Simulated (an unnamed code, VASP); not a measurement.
**Two plane-wave programs on MnMo7S16**

```
Mn Mo S
1.0
     6.33800    0.00000    0.00000
    -3.16900    5.48887    0.00000
     0.00000    0.00000   12.32400
Mn Mo S
1 7 16
Direct
  0.16667 0.33333 0.25000
  0.16667 0.83333 0.25000
  0.66667 0.33333 0.25000
  0.66667 0.83333 0.25000
  0.33333 0.16667 0.75000
  0.33333 0.66667 0.75000
  0.83333 0.16667 0.75000
  0.83333 0.66667 0.75000
  0.16667 0.33333 0.62300
  0.16667 0.83333 0.62300
  0.66667 0.33333 0.62300
  0.66667 0.83333 0.62300
  0.33333 0.16667 0.12300
  0.33333 0.66667 0.12300
  0.83333 0.16667 0.12300
  0.83333 0.66667 0.12300
  0.16667 0.33333 0.87700
  0.16667 0.83333 0.87700
  0.66667 0.33333 0.87700
  0.66667 0.83333 0.87700
  0.33333 0.16667 0.37700
  0.33333 0.66667 0.37700
  0.83333 0.16667 0.37700
  0.83333 0.66667 0.37700
```

Alike in both runs: task relaxation of the atoms; functional PBEsol; k mesh 3 × 3 × 2; occupations gaussian, width 0.05 eV; collinear spin; Hubbard terms Mn d U = 3.5 eV.

|  | VASP | unnamed code |
| --- | --- | --- |
| version | VASP 6.6.1 | unnamed code |
| potentials or method | VASP PAW PBE potentials, release 64 (Mn_pv, Mo_sv, S) | scalar-relativistic, plane waves, PAW |
| plane-wave cutoff (eV) | 520 | 420 |
| valence electrons in the cell | 207 | 209 |

The unnamed code gave:

```
net moment per atom (μB)                                      : 0.05
size of the moment on the site where the two differ most (μB) : 3.42
```

Task: What did VASP give for the same quantities?

Result: net moment per atom (μB): 0.05; size of the moment on the site where the two differ most (μB): 3.51.

VASP's potentials were made for PBE, not for PBEsol. Site moments also hang on the region over which each program counts them. The programs project onto different local orbitals, so the same U acts differently, and such runs can settle in different states. VASP's potentials hold 207 valence electrons a cell and the unnamed code's 209, so a difference there can come from the potentials and not from the codes. The unnamed code's warnings: filled band counts differ across k points, stress scf threshold loose.

Time and hardware:

- unnamed code: 24 s of wall time on 8 threads of an Intel Xeon 6975P-C (Granite Rapids), started by `dft run input.yaml --threads 8 --pin off --max-ram 16384MiB --backend cpu --events-out ev --progress --plain --runs-dir out`.

Each time is that of a single run on a shared host, so it is rough. The unnamed code's time covers its whole relaxation, of 4 steps. The unnamed code was a development build. These times show the scale of the cost.
